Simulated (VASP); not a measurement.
# CdF2 (I4/mmm) in VASP: single point with LDA

Aim: the single point of CdF2 with LDA.

Program: VASP 6.6.1. These are calculated values, not measurements. Logs are shortened: lines on timing, memory, paths and dates and some standing lists are left out, and cuts for length are marked.

**1. The cell of the first run**

The structure is tetragonal, space group I4/mmm (No. 139). Conventional cell: a = 3.810 Å, b = 3.810 Å, c = 5.496 Å, α = 90.00°, β = 90.00°, γ = 90.00°. Within 3.1 Å of Cd (site symmetry 4/mmm) lie 8 F at 2.35 Å. F (site symmetry -4m2) has 4 Cd at 2.35 Å and 6 F at 2.69 to 2.75 Å within 3.1 Å.

**2. Single point, LDA (zz strain of +2 %)**

File INCAR:

```
  PREC = Accurate
  ENCUT = 520
  EDIFF = 1E-6
  ISMEAR = -1
  SIGMA = 0.02
  LREAL = F
  LASPH = T
  NELM = 80
  ALGO = Normal
  ISIF = 2
  LWAVE = F
  LCHARG = F
  GGA = CA
  NBANDS = 20
```

File KPOINTS:

```
regular mesh
0
Gamma
  8 8 8
```

File POSCAR:

```
CdF2
1.0
    0.0000000000      2.6940000000      2.7478800000
    2.6940000000      0.0000000000      2.7478800000
    2.6940000000      2.6940000000      0.0000000000
Cd F
1 2
Direct
    0.0000000000      0.0000000000      0.0000000000
    0.2500000000      0.2500000000      0.2500000000
    0.7500000000      0.7500000000      0.7500000000
```

Potentials or basis: VASP PAW LDA potentials, release 64 (Cd, F).

Command:

```
$ cat potpaw_LDA.64/Cd/POTCAR potpaw_LDA.64/F/POTCAR > POTCAR
$ mpirun -np 1 vasp_std > vasp.out
```

OUTCAR:

```text
PREC = Accurate
   ENCUT = 520
   EDIFF = 1E-6
   ISMEAR = -1
   LREAL = F
   LASPH = T
   NELM = 80
   ISIF = 2
   GGA = CA

 ion  position               nearest neighbor table
   1  0.000  0.000  0.000-   3 2.35   3 2.35   3 2.35   2 2.35   3 2.35   2 2.35   2 2.35   2 2.35

   2  0.250  0.250  0.250-   1 2.35   1 2.35   1 2.35   1 2.35
   3  0.750  0.750  0.750-   1 2.35   1 2.35   1 2.35   1 2.35

  LATTYP: Found a body centered tetragonal cell.
 ALAT       =     3.8098913370
 C/A-ratio  =     1.4424978336

  Lattice vectors:

 A1 = (  -2.6940000000,   0.0000000000,   2.7478800000)
 A2 = (   2.6940000000,   0.0000000000,   2.7478800000)
 A3 = (   0.0000000000,   2.6940000000,  -2.7478800000)

Analysis of symmetry for initial positions (statically):
=====================================================================
 Subroutine PRICEL returns:
 Original cell was already a primitive cell.

 Routine SETGRP: Setting up the symmetry group for a
 body centered tetragonal supercell.

 Subroutine GETGRP returns: Found 16 space group operations
 (whereof 16 operations were pure point group operations)
 out of a pool of 16 trial point group operations.

The static configuration has the point symmetry D_4h.

Analysis of symmetry for dynamics (positions and initial velocities):
=====================================================================
 Subroutine PRICEL returns:
 Original cell was already a primitive cell.

 Routine SETGRP: Setting up the symmetry group for a
 body centered tetragonal supercell.

 Subroutine GETGRP returns: Found 16 space group operations
 (whereof 16 operations were pure point group operations)
 out of a pool of 16 trial point group operations.

The dynamic configuration has the point symmetry D_4h.

 Subroutine INISYM returns: Found 16 space group operations
 (whereof 16 operations are pure point group operations),
 and found     1 'primitive' translations

----------------------------------------------------------------------------------------

                                     Primitive cell

  volume of cell :      39.8862

  direct lattice vectors                    reciprocal lattice vectors
     0.000000000  2.694000000  2.747880000    -0.185597624  0.185597624  0.181958455
     2.694000000  0.000000000  2.747880000     0.185597624 -0.185597624  0.181958455
     2.694000000  2.694000000  0.000000000     0.185597624  0.185597624 -0.181958455

  length of vectors
     3.848178854  3.848178854  3.809891337     0.319377262  0.319377262  0.319377262

  position of ions in fractional coordinates (direct lattice)
     0.000000000  0.000000000  0.000000000
     0.250000000  0.250000000  0.250000000
     0.750000000  0.750000000  0.750000000

  ion indices of the primitive-cell ions
   primitive index   ion index
                 1           1
                 2           2
                 3           3

----------------------------------------------------------------------------------------

 KPOINTS: regular mesh

Automatic generation of k-mesh.
 Grid dimensions read from file:
 generate k-points for:    8    8    8

 Generating k-lattice:

  Cartesian coordinates                     Fractional coordinates (reciprocal lattice)
    -0.023199703  0.023199703  0.022744807     0.125000000  0.000000000  0.000000000
     0.023199703 -0.023199703  0.022744807     0.000000000  0.125000000  0.000000000
     0.023199703  0.023199703 -0.022744807     0.000000000  0.000000000  0.125000000

  Length of vectors
     0.039922158  0.039922158  0.039922158

  Shift w.r.t. Gamma in fractional coordinates (k-lattice)
     0.000000000  0.000000000  0.000000000

 Subroutine IBZKPT returns following result:
 ===========================================

 Found     59 irreducible k-points:

 Following reciprocal coordinates:
            Coordinates               Weight
  0.000000  0.000000  0.000000      1.000000
  0.125000  0.000000  0.000000      8.000000
  0.250000  0.000000  0.000000      8.000000
  0.375000 -0.000000  0.000000      8.000000
  0.500000  0.000000  0.000000      4.000000
  0.125000  0.125000  0.000000      2.000000
[... 16 lines left out ...]
  0.250000  0.000000  0.125000     16.000000
  0.375000 -0.000000  0.125000     16.000000
 [... further k-points ...]
   k-points           NKPTS =     59   k-points in BZ     NKDIM =     59   number of bands    NBANDS=     20
   number of dos      NEDOS =    301   number of ions     NIONS =      3
   total plane-waves  NPLWV =  25200
   dimension x,y,z NGX =    30 NGY =   30 NGZ =   28
   dimension x,y,z NGXF=    60 NGYF=   60 NGZF=   56
   ions per type =               1   2
   NGX,Y,Z   is equivalent  to a cutoff of  12.96, 12.96, 12.22 a.u.
   NGXF,Y,Z  is equivalent  to a cutoff of  25.92, 25.92, 24.44 a.u.
 SYSTEM =  unknown system
   PREC   = accura    normal or accurate (medium, high low for compatibility)
   ISTART =      0    job   : 0-new  1-cont  2-samecut
   ICHARG =      2    charge: 1-file 2-atom 10-const
   ISPIN  =      1    spin polarized calculation?
   LNONCOLLINEAR =      F non collinear calculations
   LSORBIT =      F    spin-orbit coupling
   LASPH  =      T    aspherical Exc in radial PAW
   ENCUT  =  520.0 eV  38.22 Ry    6.18 a.u.   7.16  7.16  7.08*2*pi/ulx,y,z
   NELM   =     80;   NELMIN=  2; NELMDL= -5     # of ELM steps
   EDIFF  = 0.1E-05   stopping-criterion for ELM
   LREAL  =      F    real-space projection
   EDIFFG = 0.1E-04   stopping-criterion for IOM
   NSW    =      0    number of steps for IOM
   IBRION =     -1    ionic relax: 0-MD 1-quasi-New 2-CG
   NFREE  =      0    steps in history (QN), initial steepest desc. (CG)
   ISIF   =      2    stress and relaxation
   ISYM   =      2    0-nonsym 1-usesym 2-fastsym
   POTIM  = 0.5000    time-step for ionic-motion
   TEBEG  =    0.0;   TEEND  =   0.0 temperature during run
   PSTRESS=    0.0 pullay stress
   NELECT =      26.0000    total number of electrons
   NUPDOWN=      -1.0000    fix difference up-down
   EMIN   =  10.00;   EMAX   =-10.00  energy-range for DOS
   EFERMI =   0.00;   METHOD = LEGACY
   ISMEAR =    -1;   SIGMA  =   0.02  broadening in eV -4-tet -1-fermi 0-gaus
   EFERMI_NEDOS =   21; number of points for ismear=-14 and -15
   IALGO  =     38    algorithm
   IMIX   =      4    mixing-type and parameters
     AMIX     =   0.40;   BMIX     =  1.00
     AMIX_MAG =   1.60;   BMIX_MAG =  1.00
  volume/ion in A,a.u.               =      13.30        89.72
  Fermi-wavevector in a.u.,A,eV,Ry     =   1.419466  2.682402 27.414154  2.014883
  Thomas-Fermi vector in A             =   2.540483
   LORBIT       =      0    0 simple, 1 ext, 2 COOP (PROOUT), +10 PAW based schemes
   GGA     = CA    functional components
   LHFCALC =     F    Hartree Fock is set to
   AEXX    =    0.0000 exact exchange contribution
   IVDW    =     0    specifies the selected vdW correction
   LEPSILON=     F    determine dielectric tensor
   LRPA    =     F    only Hartree local field effects (RPA)
 non-spin polarized calculation
  energy-cutoff  :      520.00
  volume of cell :       39.89
 maximum number of plane-waves:      1084
 NGX is ok and might be reduce to    30

 number of electron      25.9999992 magnetization

 Free energy of the ion-electron system (eV)
  ---------------------------------------------------
  ext. energy  EPLUGINS =         0.00000000
  ---------------------------------------------------
  free energy    TOTEN  =       -12.68572707 eV

  energy without entropy =      -12.68572707  energy(sigma->0) =      -12.68572707

 E-fermi :  -1.3975     XC(G=0): -11.0208

 val. band max:       -1.7948411052   @ k =  -0.2500   0.2500   0.5000
 cond. band min:       0.9117838127   @ k =   0.0000   0.0000   0.0000
 fundamental gap:      2.7066249179
 Fermi energy:        -1.3974948125

 k-point     1 :       0.0000    0.0000    0.0000
  band No.  band energies     occupation
      1     -22.1469      2.00000
      2     -21.0206      2.00000
      3      -7.3965      2.00000
      4      -7.3865      2.00000
      5      -7.3865      2.00000
      6      -6.2026      2.00000
[... 12 lines left out ...]
     19      17.3602      0.00000
     20      17.8012      0.00000

 k-point     2 :       0.1250    0.0000    0.0000
  band No.  band energies     occupation
      1     -22.0962      2.00000
      2     -21.0653      2.00000
      3      -7.3364      2.00000
      4      -7.3275      2.00000
      5      -7.2265      2.00000
      6      -6.2194      2.00000
[... 12 lines left out ...]
     19      16.9638      0.00000
     20      17.3750      0.00000

 k-point     3 :       0.2500    0.0000    0.0000
  band No.  band energies     occupation
      1     -21.9590      2.00000
      2     -21.1875      2.00000
      3      -7.2061      2.00000
      4      -7.1903      2.00000
      5      -6.7891      2.00000
      6      -6.2308      2.00000
[... 12 lines left out ...]
     19      16.6675      0.00000
     20      17.0880      0.00000

 k-point     4 :       0.3750   -0.0000    0.0000
  band No.  band energies     occupation
      1     -21.7697      2.00000
      2     -21.3581      2.00000
      3      -7.1012      2.00000
      4      -7.0756      2.00000
      5      -6.2433      2.00000
      6      -6.1835      2.00000
[... 12 lines left out ...]
     19      16.1493      0.00000
     20      16.6651      0.00000

 k-point     5 :       0.5000    0.0000    0.0000
  band No.  band energies     occupation
      1     -21.5974      2.00000
      2     -21.5219      2.00000
      3      -7.0702      2.00000
      4      -7.0403      2.00000
      5      -6.1359      2.00000
      6      -6.1235      2.00000
[... 12 lines left out ...]
     19      15.9565      0.00000
     20      16.3338      0.00000

 k-point     6 :       0.1250    0.1250    0.0000
  band No.  band energies     occupation
      1     -22.0852      2.00000
      2     -21.0733      2.00000
      3      -7.2993      2.00000
      4      -7.2993      2.00000
      5      -7.1962      2.00000
      6      -6.2824      2.00000
[... 12 lines left out ...]
     19      17.0911      0.00000
     20      17.9428      0.00000

 k-point     7 :       0.2500    0.1250    0.0000
  band No.  band energies     occupation
      1     -21.9840      2.00000
      2     -21.1602      2.00000
      3      -7.1828      2.00000
      4      -7.1744      2.00000
      5      -6.8630      2.00000
      6      -6.3627      2.00000
[... 12 lines left out ...]
     19      17.6679      0.00000
     20      18.2828      0.00000
[... 277 lines left out ...]
 k-point    20 :      -0.3750    0.3750    0.0000
  band No.  band energies     occupation
      1     -21.6180      2.00000
      2     -21.4597      2.00000
      3      -6.9762      2.00000
      4      -6.5606      2.00000
      5      -6.2875      2.00000
      6      -6.2555      2.00000
[... 12 lines left out ...]
     19      18.2294      0.00000
     20      18.6376      0.00000

 k-point    21 :       0.5000    0.5000    0.0000
  band No.  band energies     occupation
      1     -21.7007      2.00000
      2     -21.3680      2.00000
      3      -7.1841      2.00000
      4      -6.4412      2.00000
      5      -6.4412      2.00000
      6      -6.0858      2.00000
[... 12 lines left out ...]
     19      17.0295      0.00000
     20      19.2478      0.00000

 k-point    22 :       0.1250    0.0000    0.1250
  band No.  band energies     occupation
      1     -22.0787      2.00000
      2     -21.0805      2.00000
      3      -7.3082      2.00000
      4      -7.3054      2.00000
      5      -7.1775      2.00000
      6      -6.2749      2.00000
[... 12 lines left out ...]
     19      17.2559      0.00000
     20      17.6612      0.00000

 k-point    23 :       0.2500    0.0000    0.1250
  band No.  band energies     occupation
      1     -21.9721      2.00000
      2     -21.1734      2.00000
      3      -7.1859      2.00000
      4      -7.1803      2.00000
      5      -6.8485      2.00000
      6      -6.3593      2.00000
[... 12 lines left out ...]
     19      17.3794      0.00000
     20      18.4316      0.00000

 k-point    24 :       0.3750   -0.0000    0.1250
  band No.  band energies     occupation
      1     -21.8061      2.00000
      2     -21.3193      2.00000
      3      -7.0590      2.00000
      4      -7.0459      2.00000
      5      -6.3793      2.00000
      6      -6.3467      2.00000
[... 12 lines left out ...]
     19      16.8291      0.00000
     20      18.5242      0.00000

 [... further k-points ...]

------------------------ aborting loop because EDIFF is reached ----------------------------------------

  FORCE on cell =-STRESS in cart. coord.  units (eV):
  Direction    XX          YY          ZZ          XY          YZ          ZX
  --------------------------------------------------------------------------------------
  -------------------------------------------------------------------------------------
  Total       -1.4800322     -1.4800322     -2.0206131      0.0000000      0.0000000     -0.0000000
  in kB      -59.4509503    -59.4509503    -81.1653762      0.0000000      0.0000000     -0.0000000
  external PRESSURE =     -66.6890923 kB  Pullay stress =       0.0000000 kB

 VOLUME and BASIS-vectors are now :
 -----------------------------------------------------------------------------
  energy-cutoff  :      520.00
  volume of cell :       39.89
      direct lattice vectors                 reciprocal lattice vectors
     0.000000000  2.694000000  2.747880000    -0.185597624  0.185597624  0.181958455
     2.694000000  0.000000000  2.747880000     0.185597624 -0.185597624  0.181958455
     2.694000000  2.694000000  0.000000000     0.185597624  0.185597624 -0.181958455

 POSITION                                       TOTAL-FORCE (eV/Angst)
 -----------------------------------------------------------------------------------
      0.00000      0.00000      0.00000        -0.000000      0.000000      0.000000
      1.34700      1.34700      1.37394         0.000000      0.000000     -0.000000
      4.04100      4.04100      4.12182        -0.000000     -0.000000      0.000000
 -----------------------------------------------------------------------------------
    total drift:                                0.000000     -0.000000      0.000000

  FREE ENERGIE OF THE ION-ELECTRON SYSTEM (eV)
  ---------------------------------------------------
  free  energy   TOTEN  =       -12.6857270728 eV

  energy  without entropy=      -12.6857270728  energy(sigma->0) =      -12.68572707
```

Wall time 24 s (1 thread of AMD EPYC 9R45 (Zen 5), shared host); peak memory 0.14 GiB.

What came out:

```yaml
Free_energy: -12.6857 eV
Pressure: -6.7 GPa
Band_gap_on_the_k_mesh: 2.71 eV (least direct gap 3.19 eV)
```

Caveat: the cell differs from its parent crystal (zz strain of +2 %); the cell stands under tension.
